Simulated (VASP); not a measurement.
# Al in VASP: single point with PBE

Aim: the single point of Al with PBE.

Everything below comes from runs of VASP 6.6.1. Logs are shortened: lines on timing, memory, paths and dates and some standing lists are left out, and cuts for length are marked.

**1. The cell of the first run**

The cell holds a slab with vacuum, 46 atoms: a = 8.570 Å, b = 8.570 Å, c = 20.080 Å, α = 90.00°, β = 90.00°, γ = 90.00°.

**2. Single point, PBE**

INCAR reads:

```
PREC = Accurate ; ENCUT = 520
EDIFF = 1E-6 ; ISMEAR = 0
SIGMA = 0.1 ; LREAL = Auto
LASPH = True ; NELM = 100
ALGO = Normal ; ISIF = 2
LWAVE = False ; LCHARG = False
GGA = PE ; NBANDS = 98
KPAR = 4
```

KPOINTS reads:

```
Automatic mesh
0
Gamma
  4 4 1
```

POSCAR reads:

```
Al
1.0
    8.5701341880      0.0000000000      0.0000000000
    0.0000000000      8.5701341880      0.0000000000
    0.0000000000      0.0000000000     20.0800000000
Al
46
Direct
    0.0000000000      0.0000000000      0.2988047809
    0.3333332871      0.0000000000      0.2988047809
    0.6666666909      0.0000000000      0.2988047809
    0.0000000000      0.3333332871      0.2988047809
    0.3333332871      0.3333332871      0.2988047809
    0.6666666909      0.3333332871      0.2988047809
    0.0000000000      0.6666666909      0.2988047809
    0.3333332871      0.6666666909      0.2988047809
    0.6666666909      0.6666666909      0.2988047809
    0.1675230479      0.1675231646      0.4022496514
    0.4987811050      0.1678855860      0.4023502490
    0.8333301257      0.1670174549      0.4017787849
    0.1678854693      0.4987811050      0.4023502490
    0.4991436430      0.4991435264      0.4022496514
    0.8333365433      0.4996492361      0.4017787849
    0.1670174549      0.8333302424      0.4017787849
    0.4996492361      0.8333364266      0.4017787849
    0.8333333928      0.8333332762      0.4011503486
    0.0003443353      0.0003444520      0.5009176793
    0.3327859211      0.0004933412      0.5024562749
    0.6655420878      0.0011246032      0.5009525398
    0.0004933412      0.3327858045      0.5024562251
    0.3333332871      0.3333332871      0.5051375996
    0.6661733498      0.3338808865      0.5024562251
    0.0011244865      0.6655420878      0.5009525398
    0.3338807698      0.6661733498      0.5024562749
    0.6663222389      0.6663222389      0.5009176793
    0.1709974392      0.1709972059      0.6062783865
    0.5061344321      0.1605323756      0.6046471614
    0.8386497623      0.1630028153      0.6002696713
    0.1605321422      0.5061343154      0.6046471614
    0.4956692517      0.4956694851      0.6062783865
    0.8280169067      0.5036637590      0.6002696713
    0.1630026986      0.8386497623      0.6002696713
    0.5036639923      0.8280169067      0.6002696713
    0.8333333928      0.8333333928      0.5985967131
    0.0069037425      0.0069035092      0.7066786853
    0.3642185678     -0.0179998348      0.7049456175
    0.6853234583     -0.0186561840      0.7064064741
   -0.0180004183      0.3642175177      0.7049453685
    0.4411530691      0.4411523690      0.7483962649
    0.6846671092      0.3024491733      0.7049453685
   -0.0186567674      0.6853228749      0.7064064741
    0.3024480064      0.6846665258      0.7049456175
    0.6597628317      0.6597630651      0.7066786853
    0.2255136218      0.2255143219      0.7483962649
```

Potentials or basis: VASP PAW PBE potentials, release 64 (Al).

Launch:

```
> cat potpaw_PBE.64/Al/POTCAR > POTCAR
> mpirun -np 4 vasp_std > vasp.out
```

OUTCAR:

```text
PREC = Accurate
   ENCUT = 520
   EDIFF = 1E-6
   ISMEAR = 0
   LREAL = Auto
   LASPH = True
   NELM = 100
   ISIF = 2
   GGA = PE

 ion  position               nearest neighbor table
   1  0.000  0.000  0.299-   2 2.86   4 2.86   3 2.86   7 2.86  18 2.88  16 2.89  12 2.89  10 2.90

   2  0.333  0.000  0.299-   1 2.86   5 2.86   8 2.86   3 2.86  17 2.89  16 2.89  10 2.90  11 2.90

   3  0.667  0.000  0.299-   6 2.86   1 2.86   9 2.86   2 2.86  18 2.88  12 2.89  17 2.89  11 2.91
[... 71 lines left out ...]
  39  0.685  0.981  0.706-  38 2.75  42 2.75  37 2.76  45 2.76  36 2.81  30 2.95  35 2.95  29 2.98

  40  0.982  0.364  0.705-  46 2.56  42 2.60  43 2.75  33 2.75  31 2.81  30 2.98  28 3.05  37 3.07

  41  0.441  0.441  0.748-  42 2.56  44 2.56  46 2.61  45 2.78  32 2.93
  42  0.685  0.302  0.705-  41 2.56  40 2.60  39 2.75  30 2.75  29 2.81  33 2.98  32 3.05  45 3.07

  43  0.981  0.685  0.706-  44 2.75  40 2.75  45 2.76  37 2.76  36 2.81  33 2.95  34 2.95  31 2.98

  44  0.302  0.685  0.705-  41 2.56  38 2.60  43 2.75  34 2.75  31 2.81  35 2.98  32 3.05  45 3.07

  45  0.660  0.660  0.707-  43 2.76  39 2.76  41 2.78  32 2.83  35 2.90  33 2.90  36 3.02  42 3.07
                            44 3.07
  46  0.226  0.226  0.748-  40 2.56  38 2.56  41 2.61  37 2.78  28 2.93

  LATTYP: Found a simple tetragonal cell.
 ALAT       =     8.5701341880
 C/A-ratio  =     2.3430204895

  Lattice vectors:

 A1 = (   8.5701341880,   0.0000000000,   0.0000000000)
 A2 = (   0.0000000000,   8.5701341880,   0.0000000000)
 A3 = (   0.0000000000,   0.0000000000,  20.0800000000)

Analysis of symmetry for initial positions (statically):
=====================================================================
 Subroutine PRICEL returns:
 Original cell was already a primitive cell.

 Routine SETGRP: Setting up the symmetry group for a
 simple tetragonal supercell.

 Subroutine GETGRP returns: Found  4 space group operations
 (whereof  2 operations were pure point group operations)
 out of a pool of 16 trial point group operations.

The static configuration has the point symmetry C_1h.
 The point group associated with its full space group is C_2v.

Analysis of symmetry for dynamics (positions and initial velocities):
=====================================================================
 Subroutine PRICEL returns:
 Original cell was already a primitive cell.

 Routine SETGRP: Setting up the symmetry group for a
 simple tetragonal supercell.

 Subroutine GETGRP returns: Found  4 space group operations
 (whereof  2 operations were pure point group operations)
 out of a pool of 16 trial point group operations.

The dynamic configuration has the point symmetry C_1h.
 The point group associated with its full space group is C_2v.

 Subroutine INISYM returns: Found  4 space group operations
 (whereof  2 operations are pure point group operations),
 and found     1 'primitive' translations

----------------------------------------------------------------------------------------

                                     Primitive cell

  volume of cell :    1474.8198

  direct lattice vectors                    reciprocal lattice vectors
     8.570134188  0.000000000  0.000000000     0.116684287  0.000000000  0.000000000
     0.000000000  8.570134188  0.000000000     0.000000000  0.116684287  0.000000000
     0.000000000  0.000000000 20.080000000     0.000000000  0.000000000  0.049800797

  length of vectors
     8.570134188  8.570134188 20.080000000     0.116684287  0.116684287  0.049800797

  position of ions in fractional coordinates (direct lattice)
     0.000000000  0.000000000  0.298804781
     0.333333287  0.000000000  0.298804781
     0.666666691  0.000000000  0.298804781
     0.000000000  0.333333287  0.298804781
     0.333333287  0.333333287  0.298804781
     0.666666691  0.333333287  0.298804781
[... 38 lines left out ...]
     0.659762832  0.659763065  0.706678685
     0.225513622  0.225514322  0.748396265

  ion indices of the primitive-cell ions
   primitive index   ion index
                 1           1
                 2           2
                 3           3
                 4           4
                 5           5
                 6           6
[... 38 lines left out ...]
                45          45
                46          46

----------------------------------------------------------------------------------------

 KPOINTS: Automatic mesh

Automatic generation of k-mesh.
 Grid dimensions read from file:
 generate k-points for:    4    4    1

 Generating k-lattice:

  Cartesian coordinates                     Fractional coordinates (reciprocal lattice)
     0.029171072  0.000000000  0.000000000     0.250000000  0.000000000  0.000000000
     0.000000000  0.029171072  0.000000000     0.000000000  0.250000000  0.000000000
     0.000000000  0.000000000  0.049800797     0.000000000  0.000000000  1.000000000

  Length of vectors
     0.029171072  0.029171072  0.049800797

  Shift w.r.t. Gamma in fractional coordinates (k-lattice)
     0.000000000  0.000000000  0.000000000

 Subroutine IBZKPT returns following result:
 ===========================================

 Found      7 irreducible k-points:

 Following reciprocal coordinates:
            Coordinates               Weight
  0.000000  0.000000  0.000000      1.000000
  0.250000  0.000000  0.000000      4.000000
  0.500000  0.000000  0.000000      2.000000
  0.250000  0.250000  0.000000      2.000000
 -0.250000  0.250000  0.000000      2.000000
  0.500000  0.250000  0.000000      4.000000
  0.500000  0.500000  0.000000      1.000000
   k-points           NKPTS =      7   k-points in BZ     NKDIM =      7   number of bands    NBANDS=     98
   number of dos      NEDOS =    301   number of ions     NIONS =     46
   total plane-waves  NPLWV = 614400
   dimension x,y,z NGX =    64 NGY =   64 NGZ =  150
   dimension x,y,z NGXF=   128 NGYF=  128 NGZF=  300
   ions per type =              46
   NGX,Y,Z   is equivalent  to a cutoff of  12.41, 12.41, 12.42 a.u.
   NGXF,Y,Z  is equivalent  to a cutoff of  24.83, 24.83, 24.84 a.u.
 SYSTEM =  unknown system
   PREC   = accura    normal or accurate (medium, high low for compatibility)
   ISTART =      0    job   : 0-new  1-cont  2-samecut
   ICHARG =      2    charge: 1-file 2-atom 10-const
   ISPIN  =      1    spin polarized calculation?
   LNONCOLLINEAR =      F non collinear calculations
   LSORBIT =      F    spin-orbit coupling
   LASPH  =      T    aspherical Exc in radial PAW
   ENCUT  =  520.0 eV  38.22 Ry    6.18 a.u.  15.93 15.93 37.34*2*pi/ulx,y,z
   NELM   =    100;   NELMIN=  2; NELMDL= -5     # of ELM steps
   EDIFF  = 0.1E-05   stopping-criterion for ELM
   LREAL  =      T    real-space projection
   EDIFFG = 0.1E-04   stopping-criterion for IOM
   NSW    =      0    number of steps for IOM
   IBRION =     -1    ionic relax: 0-MD 1-quasi-New 2-CG
   NFREE  =      0    steps in history (QN), initial steepest desc. (CG)
   ISIF   =      2    stress and relaxation
   ISYM   =      2    0-nonsym 1-usesym 2-fastsym
   POTIM  = 0.5000    time-step for ionic-motion
   TEBEG  =    0.0;   TEEND  =   0.0 temperature during run
   PSTRESS=    0.0 pullay stress
   NELECT =     138.0000    total number of electrons
   NUPDOWN=      -1.0000    fix difference up-down
   EMIN   =  10.00;   EMAX   =-10.00  energy-range for DOS
   EFERMI =   0.00;   METHOD = LEGACY
   ISMEAR =     0;   SIGMA  =   0.10  broadening in eV -4-tet -1-fermi 0-gaus
   EFERMI_NEDOS =   21; number of points for ismear=-14 and -15
   IALGO  =     38    algorithm
   IMIX   =      4    mixing-type and parameters
     AMIX     =   0.40;   BMIX     =  1.00
     AMIX_MAG =   1.60;   BMIX_MAG =  1.00
  volume/ion in A,a.u.               =      32.06       216.36
  Fermi-wavevector in a.u.,A,eV,Ry     =   0.743227  1.404496  7.515675  0.552387
  Thomas-Fermi vector in A             =   1.838293
   LORBIT       =      0    0 simple, 1 ext, 2 COOP (PROOUT), +10 PAW based schemes
   GGA     = PE    functional components
   LHFCALC =     F    Hartree Fock is set to
   AEXX    =    0.0000 exact exchange contribution
   IVDW    =     0    specifies the selected vdW correction
   LEPSILON=     F    determine dielectric tensor
   LRPA    =     F    only Hartree local field effects (RPA)
 non-spin polarized calculation
 Gauss-broadening in eV      SIGMA  =   0.10
  energy-cutoff  :      520.00
  volume of cell :     1474.82
 maximum number of plane-waves:     39747
   NGX = 31   NGY = 31   NGZ = 75

 number of electron     138.0000000 magnetization

 Free energy of the ion-electron system (eV)
  ---------------------------------------------------
  ext. energy  EPLUGINS =         0.00000000
  ---------------------------------------------------
  free energy    TOTEN  =      -163.01258537 eV

  energy without entropy =     -162.94017079  energy(sigma->0) =     -162.97637808

 E-fermi :   2.1088     XC(G=0):  -6.2236

 val. band max:        2.1065923630   @ k =   0.5000   0.0000   0.0000
 cond. band min:       2.1182190725   @ k =   0.2500   0.2500   0.0000
 fundamental gap:      0.0116267095
 Fermi energy:         2.1088383626

 k-point     1 :       0.0000    0.0000    0.0000
  band No.  band energies     occupation
      1      -8.6071      2.00000
      2      -7.6701      2.00000
      3      -6.6399      2.00000
      4      -6.6167      2.00000
      5      -6.6155      2.00000
      6      -6.5657      2.00000
[... 577 lines left out ...]
     80       3.3243      0.00000
     81       3.4150      0.00000
 [bands above 81 left out]

------------------------ aborting loop because EDIFF is reached ----------------------------------------

  FORCE on cell =-STRESS in cart. coord.  units (eV):
  Direction    XX          YY          ZZ          XY          YZ          ZX
  --------------------------------------------------------------------------------------
  -------------------------------------------------------------------------------------
  Total       -7.7409837     -7.7409837     -0.3447362     -1.1065725      0.0000000      0.0000000
  in kB       -8.4094536     -8.4094536     -0.3745058     -1.2021302      0.0000000      0.0000000
  external PRESSURE =      -5.7311377 kB  Pullay stress =       0.0000000 kB

 VOLUME and BASIS-vectors are now :
 -----------------------------------------------------------------------------
  energy-cutoff  :      520.00
  volume of cell :     1474.82
      direct lattice vectors                 reciprocal lattice vectors
     8.570134188  0.000000000  0.000000000     0.116684287  0.000000000  0.000000000
     0.000000000  8.570134188  0.000000000     0.000000000  0.116684287  0.000000000
     0.000000000  0.000000000 20.080000000     0.000000000  0.000000000  0.049800797

 POSITION                                       TOTAL-FORCE (eV/Angst)
 -----------------------------------------------------------------------------------
      0.00000      0.00000      6.00000         0.004862      0.004862      0.033442
      2.85671      0.00000      6.00000         0.014175     -0.005739     -0.005693
      5.71342      0.00000      6.00000        -0.009602      0.009602     -0.036251
      0.00000      2.85671      6.00000        -0.005739      0.014175     -0.005693
      2.85671      2.85671      6.00000        -0.000000      0.000000      0.071966
      5.71342      2.85671      6.00000         0.005739     -0.014175     -0.005693
[... 38 lines left out ...]
      5.65426      5.65426     14.19011        -0.009705     -0.009705     -0.000135
      1.93268      1.93269     15.02780         0.004274      0.004274     -0.009705
 -----------------------------------------------------------------------------------
    total drift:                                0.000042      0.001074     -0.010397

  FREE ENERGIE OF THE ION-ELECTRON SYSTEM (eV)
  ---------------------------------------------------
  free  energy   TOTEN  =      -163.0125853723 eV

  energy  without entropy=     -162.9401707917  energy(sigma->0) =     -162.97637808
```

Wall time 7.5 min (4 MPI ranks of AMD EPYC 9R45 (Zen 5), shared host); peak memory 1.4 GiB.

What came out:

```yaml
Free_energy: -163.0126 eV
Largest_force: 0.072 eV/Å
Band_gap_on_the_k_mesh: zero (bands 69 and 70 overlap by 0.59 eV)
```

Forces on the atoms (eV/Å):
```
Al   0.005  0.005  0.033
Al   0.014 -0.006 -0.006
Al  -0.010  0.010 -0.036
Al  -0.006  0.014 -0.006
Al   0.000  0.000  0.072
Al   0.006 -0.014 -0.006
Al   0.010 -0.010 -0.036
Al  -0.014  0.006 -0.006
Al  -0.005 -0.005  0.033
Al   0.003  0.003  0.000
Al  -0.001  0.001 -0.002
Al  -0.003 -0.003  0.000
Al   0.001 -0.001 -0.002
Al  -0.003 -0.003  0.000
Al   0.003  0.003  0.000
Al  -0.003 -0.003  0.000
Al   0.003  0.003  0.000
Al   0.000  0.000 -0.004
Al  -0.001 -0.001  0.001
Al  -0.001 -0.001 -0.003
Al   0.000  0.000 -0.001
Al  -0.001 -0.001 -0.003
Al   0.000  0.000  0.004
Al   0.001  0.001 -0.003
Al   0.000  0.000 -0.001
Al   0.001  0.001 -0.003
Al   0.001  0.001  0.001
Al  -0.001 -0.001 -0.002
Al  -0.001  0.001  0.001
Al  -0.002 -0.009 -0.003
Al   0.001 -0.001  0.001
Al   0.001  0.001 -0.002
Al   0.002  0.009 -0.003
Al  -0.009 -0.002 -0.003
Al   0.009  0.002 -0.003
Al   0.000  0.000 -0.009
Al   0.010  0.010  0.000
Al   0.004 -0.010  0.004
Al   0.002 -0.002 -0.002
Al  -0.010  0.004  0.004
Al  -0.004 -0.004 -0.010
Al   0.010 -0.004  0.004
Al  -0.002  0.002 -0.002
Al  -0.004  0.010  0.004
Al  -0.010 -0.010  0.000
Al   0.004  0.004 -0.010
```

Caveat: there is no dipole correction, which matters where the two faces differ.
